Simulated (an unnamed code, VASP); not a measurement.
**Two plane-wave programs on Ge**

```
Ge
1.0
     3.95927    0.00000    0.00000
    -1.97963    3.42883    0.00000
     0.00000    0.00000    6.53085
Ge
4
Direct
  0.66667 0.33333 0.06284
  0.33333 0.66667 0.56284
  0.66667 0.33333 0.43716
  0.33333 0.66667 0.93716
```

Alike in both runs: functional LDA; k mesh 12 × 12 × 6; occupations gaussian, width 0.1 eV; no spin polarisation.

The unnamed code relaxed the structure, and its values are those at the end. VASP's run is a single point on that final structure, the one shown.

|  | VASP | unnamed code |
| --- | --- | --- |
| version | VASP 6.6.1 | unnamed code |
| potentials or method | VASP PAW LDA potentials, release 64 (Ge_d) | scalar-relativistic, plane waves, PAW |
| plane-wave cutoff (eV) | 520 | 420 |
| valence electrons in the cell | 56 | 56 |

VASP gave:

- gap on the k mesh at the Fermi level (eV): none
- pressure (GPa): 0.2

Question: Estimate the unnamed code's values.

Answer: gap on the k mesh at the Fermi level (eV): none; pressure (GPa): 0.0.

LDA's correlation is that of Perdew and Zunger in VASP and of Perdew and Wang (1992) in the unnamed code. A gap of «none» marks a metal or a gap that the smearing closes.

How long it took:

- unnamed code: 41 s of wall time on 2 threads of an Intel Xeon at 2.7 GHz, started by `dft run input.yaml --threads 2 --pin off --max-ram 5120MiB --backend cpu --events-out ev --progress --plain --runs-dir out`.

Each run was timed once on a host shared with other jobs, which can slow it. The unnamed code's time covers its whole relaxation, of 5 steps. The unnamed code was a development build.
